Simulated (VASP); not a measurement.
Wanted: the native input for a VASP 6.6.1 run.

- Task: single point
- Functional: PBEsol
- Potentials or basis: VASP PAW PBE potentials, release 64 (B, N)
- Cutoff: 600 eV
- k mesh: 10 × 10 × 10
- Occupations: gaussian, width 0.01 eV
- Spin: no spin polarisation
- Dipole correction: no
- Further INCAR settings: ALGO = Normal; EDIFF = 1e-06; NBANDS = 11

The structure of BN lies in POSCAR:

```
BN
1.0
    0.0000000000      3.5861435972      2.2223783512
    1.2841564711      0.0000000000      2.2223783512
    1.2841564711      3.5861435972      0.0000000000
B N
1 1
Direct
    0.0000486500      0.0000486500      0.9999513500
    0.6666666667      0.6666666667      0.3333333333
```

One way to write it, as run:

INCAR

```
  PREC = Accurate
  ENCUT = 600
  EDIFF = 1E-6
  ISMEAR = 0
  SIGMA = 0.01
  LREAL = F
  LASPH = T
  NELM = 120
  ALGO = Normal
  ISIF = 2
  LWAVE = F
  LCHARG = T
  GGA = PS
  LELF = T
  LVHAR = T
  NBANDS = 11
  GGA_COMPAT = F
```

KPOINTS

```
Automatic mesh
0
Gamma
  10 10 10
```

Potentials or basis: VASP PAW PBE potentials, release 64 (B, N).

Run with:

```console
$ cat potpaw_PBE.64/B/POTCAR potpaw_PBE.64/N/POTCAR > POTCAR
$ mpirun -np 1 vasp_std > vasp.out
```

Results of the run:

```json
{"Pressure": "-14.9 GPa", "Largest force": "0.009 eV/Å", "Band gap on the k mesh": "3.74 eV (least direct gap 4.50 eV)"}
```

Caveat: the stress differs along the axes, from -22 to -0 GPa; the PAW data sets were made with another functional, which shifts forces and pressure a little.

It took 50 s on 1 thread of Intel(R) Xeon(R) Platinum 8259CL CPU @ 2.50GHz (Skylake/Cascade Lake) (shared host), peak memory 0.19 GiB.
